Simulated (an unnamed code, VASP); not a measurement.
**Two plane-wave programs on Ge4N3**

```
Ge N
1.0
     4.87485    0.00000    0.00000
     0.00000    4.87485    0.00000
     0.00000    0.00000    4.87485
Ge N
4 3
Cartesian
  3.5283 1.3465 1.3465
  1.3465 3.5283 1.3465
  1.3465 1.3465 3.5283
  3.5283 3.5283 3.5283
  0.0000 0.0000 2.4374
  2.4374 0.0000 0.0000
  0.0000 2.4374 0.0000
```

Change from the starting cell: species swapped into the Si3As4 type (P-43m, No. 215).

Alike in both runs: task relaxation of cell and atoms; functional PBE; k mesh 3 × 3 × 3; occupations gaussian, width 0.2 eV; no spin polarisation.

```csv
,VASP,unnamed code
version,VASP 6.6.1,unnamed code
potentials or method,"VASP PAW PBE potentials, release 64 (Ge_d, N), cutoff 600 eV","scalar-relativistic, plane waves, PAW"
valence electrons in the cell,71,71
```

```tsv
	VASP	unnamed code	unnamed code less VASP
gap on the k mesh at the Fermi level, each at its own relaxed structure (eV)	none	none	-
relaxed volume (Å³/atom)	13.20	13.28	+0.079
relaxed length of the cell vector where the two differ most in proportion (Å)	4.521	4.529	+0.0090
```

A gap of «none» marks a metal or a gap that the smearing closes.

The k mesh is coarse, so the values compare programs but aren't converged. Noted on VASP's run: the volume moved by over 15 %.

How long it took:

- unnamed code: 14 s of wall time on 1 thread of an AMD EPYC 7R43 (Zen 3), started by `dft run input.yaml --threads 1 --pin off --max-ram 2560MiB --backend cpu --events-out ev --progress --plain --runs-dir out`.

Each time is that of a single run on a shared host, so it is rough. The unnamed code's time covers its whole relaxation, of 6 steps. The unnamed code was a development build. These times show the scale of the cost.
